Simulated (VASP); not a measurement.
# AlCu (rocksalt type) (Fm-3m) in VASP: notebook, part 2 of 2

VASP 6.6.1. Earlier steps stand in the parts before.

### Step 5. Single point, PBE (11.59 Å³/atom)

This run uses another cell than the first one, of 11.59 Å³/atom.

INCAR

```
SYSTEM = AlCu
ALGO = Normal
EDIFF = 1E-6
ENCUT = 600
GGA = PE
GGA_COMPAT = .FALSE.
ISIF = 2
ISMEAR = -1
LASPH = .TRUE.
LCHARG = .FALSE.
LREAL = .FALSE.
LWAVE = .FALSE.
NBANDS = 14
NELM = 120
PREC = Accurate
SIGMA = 0.1
```

KPOINTS

```
k-points
0
G
  13 13 13
  0 0 0
```

POSCAR

```
AlCu
1.0
    0.0000000000      2.2627788869      2.2627788869
    2.2627788869      0.0000000000      2.2627788869
    2.2627788869      2.2627788869      0.0000000000
Cu Al
1 1
Direct
    0.0000000000      0.0000000000      0.0000000000
    0.5000000000      0.5000000000      0.5000000000
```

Potentials or basis: VASP PAW PBE potentials, release 64 (Cu, Al).

Command:

```
> cat potpaw_PBE.64/Cu/POTCAR potpaw_PBE.64/Al/POTCAR > POTCAR
> mpirun -np 1 vasp_std > vasp.out
```

OUTCAR:

```text
SYSTEM = AlCu
   EDIFF = 1E-6
   ENCUT = 600
   GGA = PE
   ISIF = 2
   ISMEAR = -1
   LASPH = .TRUE.
   LREAL = .FALSE.
   NELM = 120
   PREC = Accurate

 ion  position               nearest neighbor table
   1  0.000  0.000  0.000-   2 2.26   2 2.26   2 2.26   2 2.26   2 2.26   2 2.26
   2  0.500  0.500  0.500-   1 2.26   1 2.26   1 2.26   1 2.26   1 2.26   1 2.26

  LATTYP: Found a face centered cubic cell.
 ALAT       =     4.5255577738

  Lattice vectors:

 A1 = (   0.0000000000,   2.2627788869,   2.2627788869)
 A2 = (   2.2627788869,   0.0000000000,   2.2627788869)
 A3 = (   2.2627788869,   2.2627788869,   0.0000000000)

Analysis of symmetry for initial positions (statically):
=====================================================================
 Subroutine PRICEL returns:
 Original cell was already a primitive cell.

 Routine SETGRP: Setting up the symmetry group for a
 face centered cubic supercell.

 Subroutine GETGRP returns: Found 48 space group operations
 (whereof 48 operations were pure point group operations)
 out of a pool of 48 trial point group operations.

The static configuration has the point symmetry O_h .

Analysis of symmetry for dynamics (positions and initial velocities):
=====================================================================
 Subroutine PRICEL returns:
 Original cell was already a primitive cell.

 Routine SETGRP: Setting up the symmetry group for a
 face centered cubic supercell.

 Subroutine GETGRP returns: Found 48 space group operations
 (whereof 48 operations were pure point group operations)
 out of a pool of 48 trial point group operations.

The dynamic configuration has the point symmetry O_h .

 Subroutine INISYM returns: Found 48 space group operations
 (whereof 48 operations are pure point group operations),
 and found     1 'primitive' translations

----------------------------------------------------------------------------------------
[... 121 lines left out ...]
   IVDW    =     0    specifies the selected vdW correction
   LEPSILON=     F    determine dielectric tensor
   LRPA    =     F    only Hartree local field effects (RPA)
 non-spin polarized calculation
  energy-cutoff  :      600.00
  volume of cell :       23.17
 maximum number of plane-waves:       791
 NGX is ok and might be reduce to    28
   NGX = 13   NGY = 13   NGZ = 13

 number of electron      14.0000008 magnetization

 Free energy of the ion-electron system (eV)
  ---------------------------------------------------
  ext. energy  EPLUGINS =         0.00000000
  ---------------------------------------------------
  free energy    TOTEN  =        -5.90051496 eV

  energy without entropy =       -5.88362286  energy(sigma->0) =       -5.89206891

 E-fermi :  10.5281     XC(G=0): -12.1439

 val. band max:       10.4594400689   @ k =  -0.3846   0.4615   0.1538
 cond. band min:      10.5593667433   @ k =   0.4615   0.3846   0.0769
 fundamental gap:      0.0999266744
 Fermi energy:        10.5280519959

 k-point     1 :       0.0000    0.0000    0.0000
  band No.  band energies     occupation
      1      -1.6148      2.00000
      2       5.5565      2.00000
      3       5.5565      2.00000
      4       5.5565      2.00000
      5       5.6084      2.00000
      6       5.6084      2.00000
      7      17.7708      0.00000
      8      17.7708      0.00000
      9      17.7708      0.00000
     10      20.8104      0.00000
     11      20.8104      0.00000
     12      20.8104      0.00000
     13      22.0988      0.00000
     14      25.9336      0.00000
[... 377 lines left out ...]
      1       2.2897      2.00000
      2       4.5329      2.00000
      3       5.1771      2.00000
      4       5.3927      2.00000
      5       6.2215      2.00000
      6       6.3017      2.00000
      7       8.0863      2.00000
      8      14.2999      0.00000
      9      14.4993      0.00000
     10      17.4021      0.00000
     11      21.7564      0.00000
     12      22.6454      0.00000
     13      24.2070      0.00000
     14      26.3264      0.00000

 [... further k-points ...]

------------------------ aborting loop because EDIFF is reached ----------------------------------------

  FORCE on cell =-STRESS in cart. coord.  units (eV):
  Direction    XX          YY          ZZ          XY          YZ          ZX
  --------------------------------------------------------------------------------------
  -------------------------------------------------------------------------------------
  Total        7.8995795      7.8995795      7.8995795      0.0000000      0.0000000      0.0000000
  in kB      546.2081925    546.2081925    546.2081925      0.0000000      0.0000000      0.0000000
  external PRESSURE =     546.2081925 kB  Pullay stress =       0.0000000 kB

 VOLUME and BASIS-vectors are now :
 -----------------------------------------------------------------------------
  energy-cutoff  :      600.00
  volume of cell :       23.17
      direct lattice vectors                 reciprocal lattice vectors
     0.000000000  2.262778887  2.262778887    -0.220967238  0.220967238  0.220967238
     2.262778887  0.000000000  2.262778887     0.220967238 -0.220967238  0.220967238
     2.262778887  2.262778887  0.000000000     0.220967238  0.220967238 -0.220967238

 POSITION                                       TOTAL-FORCE (eV/Angst)
 -----------------------------------------------------------------------------------
      0.00000      0.00000      0.00000         0.000000     -0.000000     -0.000000
      2.26278      2.26278      2.26278        -0.000000      0.000000      0.000000
 -----------------------------------------------------------------------------------
    total drift:                               -0.000000     -0.000000      0.000000

  FREE ENERGIE OF THE ION-ELECTRON SYSTEM (eV)
  ---------------------------------------------------
  free  energy   TOTEN  =        -5.9005149605 eV

  energy  without entropy=       -5.8836228595  energy(sigma->0) =       -5.89206891
```

Run time: 21 s. Hardware: 1 thread of Intel Xeon 8481C, shared host; peak memory 0.18 GiB.

What came out:

```yaml
Free_energy: -5.9005 eV
Pressure: 54.6 GPa
Band_gap_on_the_k_mesh: zero (bands 7 and 8 overlap by 8.99 eV)
```

Caveat: the cell stands under pressure.

### Step 6. Single point, PBE (15.13 Å³/atom)

This run uses another cell than the first one, of 15.13 Å³/atom.

INCAR

```
  PREC = Accurate
  ENCUT = 600
  EDIFF = 1E-6
  ISMEAR = -1
  SIGMA = 0.1
  LREAL = False
  LASPH = True
  NELM = 120
  ALGO = Normal
  ISIF = 2
  LWAVE = False
  LCHARG = False
  GGA = PE
  NBANDS = 14
  GGA_COMPAT = False
```

KPOINTS

```
Automatic mesh
0
Gamma
  13 13 13
```

POSCAR

```
AlCu
1.0
    0.0000000000      2.4730936950      2.4730936950
    2.4730936950      0.0000000000      2.4730936950
    2.4730936950      2.4730936950      0.0000000000
Cu Al
1 1
Direct
    0.0000000000      0.0000000000      0.0000000000
    0.5000000000      0.5000000000      0.5000000000
```

Potentials or basis: VASP PAW PBE potentials, release 64 (Cu, Al).

Command:

```
> cat potpaw_PBE.64/Cu/POTCAR potpaw_PBE.64/Al/POTCAR > POTCAR
> mpirun -np 1 vasp_std > vasp.out
```

It took 25 s on 1 thread of Intel Xeon 8481C, shared host; peak memory 0.19 GiB.

It converged, with:

```yaml
Free_energy: -7.0141 eV
Pressure: 5.8 GPa
Band_gap_on_the_k_mesh: zero (bands 7 and 8 overlap by 7.26 eV)
```

Levels at points of the mesh, in eV from the Fermi level:
```csv
k point,band 4,band 5,band 6,band 7,band 8,band 9,band 10,band 11
"(0.00, 0.00, 0.00)",-3.73,-3.73,-3.73,5.77,5.77,5.77,9.38,9.38
```

Caveat: the cell stands under pressure.

### Step 7. Single point, PBE (15.13 Å³/atom)

This run uses another cell than the first one, of 15.13 Å³/atom.

INCAR

```
SYSTEM = AlCu
PREC = Accurate
ENCUT = 600
EDIFF = 1E-6
ISMEAR = -1
SIGMA = 0.1
LREAL = .FALSE.
LASPH = .TRUE.
NELM = 120
ALGO = Normal
ISIF = 2
LWAVE = .FALSE.
LCHARG = .FALSE.
GGA = PE
NBANDS = 14
GGA_COMPAT = .FALSE.
```

KPOINTS

```
regular mesh
0
G
  13 13 13
  0 0 0
```

POSCAR is that of step 6.

Command:

```
> cat potpaw_PBE.64/Cu/POTCAR potpaw_PBE.64/Al/POTCAR > POTCAR
> mpirun -np 1 vasp_std > vasp.out
```

Wall time 29 s (1 thread of Intel Xeon 8481C, shared host); peak memory 0.19 GiB.

Results (log left out):

```yaml
Free_energy: -7.0141 eV
Pressure: 5.8 GPa
Band_gap_on_the_k_mesh: zero (bands 7 and 8 overlap by 7.26 eV)
```

Levels at points of the mesh, in eV from the Fermi level:
| k point | band 5 | band 6 | band 7 | band 8 | band 9 | band 10 |
| --- | --- | --- | --- | --- | --- | --- |
| (0.00, 0.00, 0.00) | -3.73 | -3.73 | 5.77 | 5.77 | 5.77 | 9.38 |

Caveat: the cell stands under pressure.

### Step 8. The runs side by side

| cell | gap on the mesh (eV) | pressure (GPa) |
| --- | --- | --- |
| a = 3.314 Å, angles 60.0°, 2 atoms | none | 29.4 |
| a = 3.077 Å, angles 60.0°, 2 atoms | none | 95.4 |
| a = 3.570 Å, angles 60.0°, 2 atoms | none | 0.3 |
| a = 3.200 Å, angles 60.0°, 2 atoms | none | 54.6 |
| a = 3.497 Å, angles 60.0°, 2 atoms | none | 5.8 |

Alike in all rows: task single point; level PBE; potentials or basis VASP PAW PBE potentials, release 64 (Cu, Al); no spin polarisation; k mesh 13 × 13 × 13; cutoff (eV) 600; smearing fermi-dirac 0.1 eV.

Caveats: the cell stands under pressure (at least some runs).

Total energies depend on the potentials used, so only differences within one code and one set of settings carry meaning.

The gap in the log of VASP goes by the Fermi energy; the results here count the filled bands.